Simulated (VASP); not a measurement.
# KScS2 in VASP: further runs

KScS2 is run at these levels: PBEsol, r2SCAN+rVV10; tasks: single point.

Everything below comes from runs of VASP 6.6.1. Logs are shortened: lines on timing, memory, paths and dates and some standing lists are left out, and cuts for length are marked.

### Step 1. The cell of the first run

The structure is tetragonal, space group P4/nmm (No. 129). The conventional cell has a = 3.938 Å, b = 3.938 Å, c = 11.685 Å, α = 90.00°, β = 90.00°, γ = 90.00°. Within 4.0 Å of K (site symmetry 4mm) lie 6 S at 2.90 to 3.39 Å and 8 K at 3.81 to 3.94 Å. Within 3.0 Å of S (site symmetry 4mm) lie 1 Sc at 2.30 Å and 4 K at 2.90 Å. Within 3.5 Å of S (site symmetry 4mm) lie 5 Sc at 2.63 to 2.80 Å and 1 K at 3.35 Å. Sc (site symmetry 4mm) has 6 S at 2.30 to 2.80 Å within 3.0 Å.

### Step 2. Single point, PBEsol

The input, INCAR:

```
SYSTEM = KScS2
ALGO = Normal
EDIFF = 1E-6
ENCUT = 520
GGA = PS
ISIF = 2
ISMEAR = -1
LASPH = .True.
LCHARG = .False.
LREAL = .False.
LWAVE = .False.
NBANDS = 42
NELM = 60
PREC = Accurate
SIGMA = 0.03
```

The input, KPOINTS:

```
k-points
0
Gamma
  6 6 2
  0 0 0
```

The input, POSCAR:

```
KScS2
1.0
    3.9381167211      0.0000000000      0.0000000000
    0.0000000000      3.9381167211      0.0000000000
    0.0000000000      0.0000000000     11.6849780925
K S Sc
2 4 2
Direct
    0.5000000000      0.0000000000      0.8886821128
    0.0000000000      0.5000000000      0.1113178872
    0.5000000000      0.0000000000      0.1791161522
    0.0000000000      0.5000000000      0.3982588478
    0.5000000000      0.0000000000      0.6017411522
    0.0000000000      0.5000000000      0.8208838478
    0.5000000000      0.0000000000      0.3762466419
    0.0000000000      0.5000000000      0.6237533581
```

Potentials or basis: VASP PAW PBE potentials, release 64 (K_sv, S, Sc_sv).

The run is started by

```console
> cat potpaw_PBE.64/K_sv/POTCAR potpaw_PBE.64/S/POTCAR potpaw_PBE.64/Sc_sv/POTCAR > POTCAR
> mpirun -np 1 vasp_std > vasp.out
```

OUTCAR:

```text
SYSTEM = KScS2
   EDIFF = 1E-6
   ENCUT = 520
   GGA = PS
   ISIF = 2
   ISMEAR = -1
   LASPH = .True.
   LREAL = .False.
   NELM = 60
   PREC = Accurate

 ion  position               nearest neighbor table
   1  0.500  0.000  0.889-   6 2.90   6 2.90   6 2.90   6 2.90   2 3.81   2 3.81   2 3.81   2 3.81

   2  0.000  0.500  0.111-   3 2.90   3 2.90   3 2.90   3 2.90   1 3.81   1 3.81   1 3.81   1 3.81

   3  0.500  0.000  0.179-   7 2.30   2 2.90   2 2.90   2 2.90   2 2.90
   4  0.000  0.500  0.398-   8 2.63   7 2.80   7 2.80   7 2.80   7 2.80
   5  0.500  0.000  0.602-   7 2.63   8 2.80   8 2.80   8 2.80   8 2.80
   6  0.000  0.500  0.821-   8 2.30   1 2.90   1 2.90   1 2.90   1 2.90
   7  0.500  0.000  0.376-   3 2.30   5 2.63   4 2.80   4 2.80   4 2.80   4 2.80
   8  0.000  0.500  0.624-   6 2.30   4 2.63   5 2.80   5 2.80   5 2.80   5 2.80

  LATTYP: Found a simple tetragonal cell.
 ALAT       =     3.9381167211
 C/A-ratio  =     2.9671487465

  Lattice vectors:

 A1 = (   3.9381167211,   0.0000000000,   0.0000000000)
 A2 = (   0.0000000000,   3.9381167211,   0.0000000000)
 A3 = (   0.0000000000,   0.0000000000,  11.6849780925)

Analysis of symmetry for initial positions (statically):
=====================================================================
 Subroutine PRICEL returns:
 Original cell was already a primitive cell.

 Routine SETGRP: Setting up the symmetry group for a
 simple tetragonal supercell.

 Subroutine GETGRP returns: Found 16 space group operations
 (whereof  8 operations were pure point group operations)
 out of a pool of 16 trial point group operations.

The static configuration has the point symmetry D_2d.
 The point group associated with its full space group is D_4h.

Analysis of symmetry for dynamics (positions and initial velocities):
=====================================================================
 Subroutine PRICEL returns:
 Original cell was already a primitive cell.

 Routine SETGRP: Setting up the symmetry group for a
 simple tetragonal supercell.

 Subroutine GETGRP returns: Found 16 space group operations
 (whereof  8 operations were pure point group operations)
 out of a pool of 16 trial point group operations.

The dynamic configuration has the point symmetry D_2d.
 The point group associated with its full space group is D_4h.

 Subroutine INISYM returns: Found 16 space group operations
 (whereof  8 operations are pure point group operations),
 and found     1 'primitive' translations

----------------------------------------------------------------------------------------

                                     Primitive cell

  volume of cell :     181.2196

  direct lattice vectors                    reciprocal lattice vectors
     3.938116721  0.000000000  0.000000000     0.253928482  0.000000000  0.000000000
     0.000000000  3.938116721  0.000000000     0.000000000  0.253928482  0.000000000
     0.000000000  0.000000000 11.684978092     0.000000000  0.000000000  0.085579964

  length of vectors
     3.938116721  3.938116721 11.684978092     0.253928482  0.253928482  0.085579964

  position of ions in fractional coordinates (direct lattice)
     0.500000000  0.000000000  0.888682113
     0.000000000  0.500000000  0.111317887
     0.500000000  0.000000000  0.179116152
     0.000000000  0.500000000  0.398258848
     0.500000000  0.000000000  0.601741152
     0.000000000  0.500000000  0.820883848
     0.500000000  0.000000000  0.376246642
     0.000000000  0.500000000  0.623753358

  ion indices of the primitive-cell ions
   primitive index   ion index
                 1           1
                 2           2
                 3           3
                 4           4
                 5           5
                 6           6
                 7           7
                 8           8

----------------------------------------------------------------------------------------

 KPOINTS: k-points

Automatic generation of k-mesh.
 Grid dimensions read from file:
 generate k-points for:    6    6    2

 Generating k-lattice:

  Cartesian coordinates                     Fractional coordinates (reciprocal lattice)
     0.042321414  0.000000000  0.000000000     0.166666667  0.000000000  0.000000000
     0.000000000  0.042321414  0.000000000     0.000000000  0.166666667  0.000000000
     0.000000000  0.000000000  0.042789982     0.000000000  0.000000000  0.500000000

  Length of vectors
     0.042321414  0.042321414  0.042789982

  Shift w.r.t. Gamma in fractional coordinates (k-lattice)
     0.000000000  0.000000000  0.000000000

 Subroutine IBZKPT returns following result:
 ===========================================

 Found     20 irreducible k-points:

 Following reciprocal coordinates:
            Coordinates               Weight
  0.000000  0.000000  0.000000      1.000000
  0.166667  0.000000  0.000000      4.000000
  0.333333  0.000000  0.000000      4.000000
  0.500000  0.000000  0.000000      2.000000
[... 35 lines left out ...]
   NUPDOWN=      -1.0000    fix difference up-down
   EMIN   =  10.00;   EMAX   =-10.00  energy-range for DOS
   EFERMI =   0.00;   METHOD = LEGACY
   ISMEAR =    -1;   SIGMA  =   0.03  broadening in eV -4-tet -1-fermi 0-gaus
   EFERMI_NEDOS =   21; number of points for ismear=-14 and -15
   IALGO  =     38    algorithm
   IMIX   =      4    mixing-type and parameters
     AMIX     =   0.40;   BMIX     =  1.00
     AMIX_MAG =   1.60;   BMIX_MAG =  1.00
  volume/ion in A,a.u.               =      22.65       152.87
  Fermi-wavevector in a.u.,A,eV,Ry     =   1.157177  2.186747 18.218999  1.339059
  Thomas-Fermi vector in A             =   2.293791
   LORBIT       =      0    0 simple, 1 ext, 2 COOP (PROOUT), +10 PAW based schemes
   GGA     = PS    functional components
   LHFCALC =     F    Hartree Fock is set to
   AEXX    =    0.0000 exact exchange contribution
   IVDW    =     0    specifies the selected vdW correction
   LEPSILON=     F    determine dielectric tensor
   LRPA    =     F    only Hartree local field effects (RPA)
 non-spin polarized calculation
  energy-cutoff  :      520.00
  volume of cell :      181.22
 maximum number of plane-waves:      4956
 NGX is ok and might be reduce to    30
   NGX = 15   NGY = 15   NGZ = 43

 number of electron      64.0000005 magnetization

 Free energy of the ion-electron system (eV)
  ---------------------------------------------------
  ext. energy  EPLUGINS =         0.00000000
  ---------------------------------------------------
  free energy    TOTEN  =       -45.29086615 eV

  energy without entropy =      -45.29077637  energy(sigma->0) =      -45.29082126

 E-fermi :   2.6696     XC(G=0):  -9.4699

 val. band max:        2.4907899670   @ k =   0.0000   0.0000   0.5000
 cond. band min:       2.8359070936   @ k =   0.0000   0.0000   0.0000
 fundamental gap:      0.3451171265
 Fermi energy:         2.6695585835

 k-point     1 :       0.0000    0.0000    0.0000
  band No.  band energies     occupation
      1     -46.7119      2.00000
      2     -46.7091      2.00000
      3     -25.9337      2.00000
      4     -25.8875      2.00000
      5     -25.4748      2.00000
      6     -25.4748      2.00000
[... 34 lines left out ...]
     41       5.7384      0.00000
     42       5.7583      0.00000

 k-point     2 :       0.1667    0.0000    0.0000
  band No.  band energies     occupation
      1     -46.7113      2.00000
      2     -46.7088      2.00000
      3     -25.9258      2.00000
      4     -25.8858      2.00000
      5     -25.4835      2.00000
      6     -25.4749      2.00000
[... 34 lines left out ...]
     41       5.8559      0.00000
     42       6.1647      0.00000

 k-point     3 :       0.3333    0.0000    0.0000
  band No.  band energies     occupation
      1     -46.7099      2.00000
      2     -46.7085      2.00000
      3     -25.9077      2.00000
      4     -25.8845      2.00000
      5     -25.5002      2.00000
      6     -25.4955      2.00000
[... 717 lines left out ...]
      4     -25.8785      2.00000
      5     -25.5036      2.00000
      6     -25.5036      2.00000
[... 34 lines left out ...]
     41       6.1722      0.00000
     42       6.1722      0.00000

 k-point    20 :       0.5000    0.5000    0.5000
  band No.  band energies     occupation
      1     -46.7071      2.00000
      2     -46.7071      2.00000
      3     -25.8742      2.00000
      4     -25.8742      2.00000
      5     -25.5057      2.00000
      6     -25.5057      2.00000
[... 34 lines left out ...]
     41       5.7449      0.00000
     42       5.7449      0.00000

------------------------ aborting loop because EDIFF is reached ----------------------------------------

  FORCE on cell =-STRESS in cart. coord.  units (eV):
  Direction    XX          YY          ZZ          XY          YZ          ZX
  --------------------------------------------------------------------------------------
  -------------------------------------------------------------------------------------
  Total        0.1325295      0.1325295      0.2966330      0.0000000      0.0000000      0.0000000
  in kB        1.1717043      1.1717043      2.6225574      0.0000000      0.0000000      0.0000000
  external PRESSURE =       1.6553220 kB  Pullay stress =       0.0000000 kB

 VOLUME and BASIS-vectors are now :
 -----------------------------------------------------------------------------
  energy-cutoff  :      520.00
  volume of cell :      181.22
      direct lattice vectors                 reciprocal lattice vectors
     3.938116721  0.000000000  0.000000000     0.253928482  0.000000000  0.000000000
     0.000000000  3.938116721  0.000000000     0.000000000  0.253928482  0.000000000
     0.000000000  0.000000000 11.684978092     0.000000000  0.000000000  0.085579964

 POSITION                                       TOTAL-FORCE (eV/Angst)
 -----------------------------------------------------------------------------------
      1.96906      0.00000     10.38423         0.000000      0.000000      0.010309
      0.00000      1.96906      1.30075        -0.000000      0.000000     -0.010309
      1.96906      0.00000      2.09297        -0.000000      0.000000     -0.015645
      0.00000      1.96906      4.65365         0.000000      0.000000     -0.024330
      1.96906      0.00000      7.03133        -0.000000     -0.000000      0.024330
      0.00000      1.96906      9.59201         0.000000      0.000000      0.015645
      1.96906      0.00000      4.39643        -0.000000     -0.000000      0.018474
      0.00000      1.96906      7.28854         0.000000      0.000000     -0.018474
 -----------------------------------------------------------------------------------
    total drift:                                0.000000      0.000000      0.000000

  FREE ENERGIE OF THE ION-ELECTRON SYSTEM (eV)
  ---------------------------------------------------
  free  energy   TOTEN  =       -45.2908661515 eV

  energy  without entropy=      -45.2907763707  energy(sigma->0) =      -45.29082126
```

It took 2.3 min on 1 thread of Intel Xeon 6975P-C (Granite Rapids), shared host; peak memory 0.34 GiB.

What came out:

- Free energy: -45.2909 eV
- Pressure: 0.2 GPa
- Largest force: 0.024 eV/Å
- Band gap on the k mesh: 0.35 eV

Forces in eV/Å, atoms in the order of the input:
```
K    0.000  0.000  0.010
K    0.000  0.000 -0.010
S    0.000  0.000 -0.016
S    0.000  0.000 -0.024
S    0.000  0.000  0.024
S    0.000  0.000  0.016
Sc   0.000  0.000  0.018
Sc   0.000  0.000 -0.018
```

Stress tensor (GPa, compression positive):
```
0.12 0.00 0.00
0.00 0.12 0.00
0.00 0.00 0.26
```

Caveat: the PAW data sets were made with another functional, which shifts forces and pressure a little. A k mesh can miss the band edges.

### Step 3. Single point, PBEsol

The input, INCAR:

```
PREC = Accurate ; ENCUT = 520
EDIFF = 1E-6 ; ISMEAR = -1
SIGMA = 0.05 ; LREAL = F
LASPH = T ; NELM = 60
ALGO = Normal ; ISIF = 2
LWAVE = F ; LCHARG = F
GGA = PS ; NBANDS = 42
```

The input, KPOINTS:

```
Automatic mesh
0
Gamma
  4 4 2
```

The input, POSCAR:

```
KScS2
1.0
    3.9411344707     -0.0001121059      0.0008257699
   -0.0001174571      3.9412753544     -0.0001595444
    0.0024463344     -0.0005517201     11.6751285858
K S Sc
2 4 2
Direct
    0.5019998301      0.0073800810      0.8882115821
    0.0028583491      0.5078514274      0.1117048371
    0.5027337694      0.0078010609      0.1790369094
    0.0023453273      0.5074373532      0.3979730000
    0.5021530766      0.0078053062      0.6019286846
    0.0020238520      0.5073214609      0.8208749252
    0.5053075697      0.0115686069      0.3763259206
    0.0030223139      0.5080965759      0.6235807087
```

Potentials or basis: VASP PAW PBE potentials, release 64 (K_sv, S, Sc_sv).

The run is started by

```console
> cat potpaw_PBE.64/K_sv/POTCAR potpaw_PBE.64/S/POTCAR potpaw_PBE.64/Sc_sv/POTCAR > POTCAR
> mpirun -np 1 vasp_std > vasp.out
```

It took 2.2 min on 1 thread of Intel Xeon 6975P-C (Granite Rapids), shared host; peak memory 0.34 GiB.

It converged, with:

* Free energy: -45.2717 eV
* Pressure: 0.2 GPa
* Largest force: 0.021 eV/Å
* Band gap on the k mesh: 0.35 eV

Forces in eV/Å, atoms in the order of the input:
```
K    0.000  0.000  0.015
K    0.000  0.000 -0.015
S    0.000  0.000 -0.021
S    0.000  0.000 -0.013
S    0.001 -0.001  0.013
S    0.000  0.000  0.021
Sc  -0.001 -0.001  0.021
Sc   0.001  0.001 -0.021
```

Stress tensor (GPa, compression positive):
```
 0.13  0.01 -0.01
 0.01  0.13  0.00
-0.01  0.00  0.27
```

Levels at points of the mesh, in eV from the valence-band top:
```csv
k point,band 28,band 29,band 30,band 31,band 32,band 33,band 34,band 35,band 36,band 37
"(0.00, 0.00, 0.00)",-0.46,-0.23,-0.23,-0.03,-0.03,0.35,1.04,1.85,2.15,2.59
"(0.50, 0.00, 0.00)",-1.43,-1.13,-1.13,-0.48,-0.47,2.69,2.69,2.79,2.80,2.83
"(0.00, 0.50, 0.00)",-1.43,-1.13,-1.13,-0.48,-0.47,2.69,2.69,2.79,2.80,2.83
"(0.50, 0.50, 0.00)",-1.36,-1.10,-1.10,-0.91,-0.91,2.15,2.15,2.93,2.94,2.97
"(0.00, 0.00, 0.50)",-0.77,-0.26,-0.26,0.00,0.00,0.35,1.04,1.85,2.15,2.61
"(0.50, 0.00, 0.50)",-1.63,-0.95,-0.95,-0.48,-0.48,2.64,2.64,2.79,2.80,2.82
"(0.00, 0.50, 0.50)",-1.63,-0.95,-0.95,-0.48,-0.48,2.64,2.64,2.79,2.80,2.82
"(0.50, 0.50, 0.50)",-1.39,-1.20,-1.20,-0.89,-0.89,2.21,2.21,2.89,2.89,2.95
```

Caveat: the PAW data sets were made with another functional, which shifts forces and pressure a little. A k mesh can miss the band edges.

### Step 4. Single point, r2SCAN+rVV10

This run uses another cell than the first one, of 23.03 Å³/atom.

The input, POSCAR:

```
KScS2
1.0
    3.9717597537      0.0000000000      0.0000000000
    0.0000000000      3.9717597537      0.0000000000
    0.0000000000      0.0000000000     11.6779032071
K S Sc
2 4 2
Direct
    0.5000000000      0.0000000000      0.8916029253
    0.0000000000      0.5000000000      0.1083970747
    0.5000000000      0.0000000000      0.1771516792
    0.0000000000      0.5000000000      0.3978830440
    0.5000000000      0.0000000000      0.6021169560
    0.0000000000      0.5000000000      0.8228483208
    0.5000000000      0.0000000000      0.3748871759
    0.0000000000      0.5000000000      0.6251128241
```

The input, INCAR.step1:

```
  ALGO = Normal
  EDIFF = 1E-4
  ENCUT = 520
  GGA = PE
  ISMEAR = -1
  LASPH = T
  LCHARG = F
  LREAL = F
  LWAVE = T
  NBANDS = 42
  NELM = 80
  PREC = Accurate
  SIGMA = 0.03
```

The input, INCAR.step2:

```
  ALGO = Normal
  BPARAM = 11.95
  CPARAM = 0.0093
  EDIFF = 1E-6
  ENCUT = 520
  ISIF = 2
  ISMEAR = -1
  ISTART = 1
  IVDW_NL = 2
  LASPH = T
  LCHARG = T
  LELF = T
  LMIXTAU = T
  LREAL = F
  LUSE_VDW = T
  LVHAR = T
  LWAVE = F
  METAGGA = R2SCAN
  NBANDS = 42
  NELM = 80
  PREC = Accurate
  SIGMA = 0.03
```

The input, KPOINTS:

```
k-points
0
Gamma
  6 6 2
```

The run is started by

```console
> cat potpaw_PBE.64/K_sv/POTCAR potpaw_PBE.64/S/POTCAR potpaw_PBE.64/Sc_sv/POTCAR > POTCAR
> cp INCAR.step1 INCAR
> mpirun -np 1 vasp_std > vasp.out
> cp INCAR.step2 INCAR
> mpirun -np 1 vasp_std > vasp.out
```

It took 9.1 min on 1 thread of Intel Xeon 6975P-C (Granite Rapids), shared host; peak memory 0.65 GiB.

The run converged. Its results:

| Item | Value |
| --- | --- |
| Free energy | -79.2496 eV |
| Pressure | 0.2 GPa |
| Largest force | 0.060 eV/Å |
| Band gap on the k mesh | 0.75 eV |

Forces in eV/Å, atoms in the order of the input:
```
K    0.000  0.000  0.010
K    0.000  0.000 -0.010
S    0.000  0.000 -0.060
S    0.000  0.000 -0.013
S    0.000  0.000  0.013
S    0.000  0.000  0.060
Sc   0.000  0.000  0.041
Sc   0.000  0.000 -0.041
```

Stress tensor (GPa, compression positive):
```
0.16 0.00 0.00
0.00 0.16 0.00
0.00 0.00 0.36
```

Levels at points of the mesh, in eV from the valence-band top:
| k point | band 29 | band 30 | band 31 | band 32 | band 33 | band 34 | band 35 | band 36 |
| --- | --- | --- | --- | --- | --- | --- | --- | --- |
| (0.00, 0.00, 0.00) | -0.20 | -0.20 | -0.03 | -0.03 | 0.75 | 1.42 | 2.12 | 2.42 |
| (0.50, 0.00, 0.00) | -1.11 | -1.11 | -0.43 | -0.43 | 3.00 | 3.00 | 3.12 | 3.12 |
| (0.50, 0.50, 0.00) | -1.16 | -1.16 | -0.92 | -0.92 | 2.50 | 2.50 | 3.22 | 3.22 |
| (0.00, 0.00, 0.50) | -0.23 | -0.23 | 0.00 | 0.00 | 0.75 | 1.42 | 2.12 | 2.42 |
| (0.50, 0.00, 0.50) | -0.94 | -0.94 | -0.43 | -0.43 | 2.96 | 2.96 | 3.13 | 3.13 |
| (0.50, 0.50, 0.50) | -1.26 | -1.26 | -0.89 | -0.89 | 2.57 | 2.57 | 3.22 | 3.22 |

Caveat: the PAW data sets were made with another functional, which shifts forces and pressure a little.

### Step 5. Overview

```csv
level,cell,k mesh,smearing,gap on the mesh (eV),pressure (GPa),largest force (eV/Å)
PBEsol,"a = 3.938, b = 3.938, c = 11.685 Å, 8 atoms, atomic positions A",6 × 6 × 2,fermi-dirac 0.03 eV,0.35,0.2,0.02
PBEsol,"a = 3.941, b = 3.941, c = 11.675 Å, 8 atoms, atomic positions B",4 × 4 × 2,fermi-dirac 0.05 eV,0.35,0.2,0.02
r2SCAN+rVV10,"a = 3.972, b = 3.972, c = 11.678 Å, 8 atoms, atomic positions C",6 × 6 × 2,fermi-dirac 0.03 eV,0.75,0.2,0.06
```

Alike in all rows: task single point; potentials or basis VASP PAW PBE potentials, release 64 (K_sv, S, Sc_sv); no spin polarisation; cutoff (eV) 520.

Caveats: the PAW data sets were made with another functional, which shifts forces and pressure a little.

Total energies depend on the potentials used, so only differences within one code and one set of settings carry meaning.
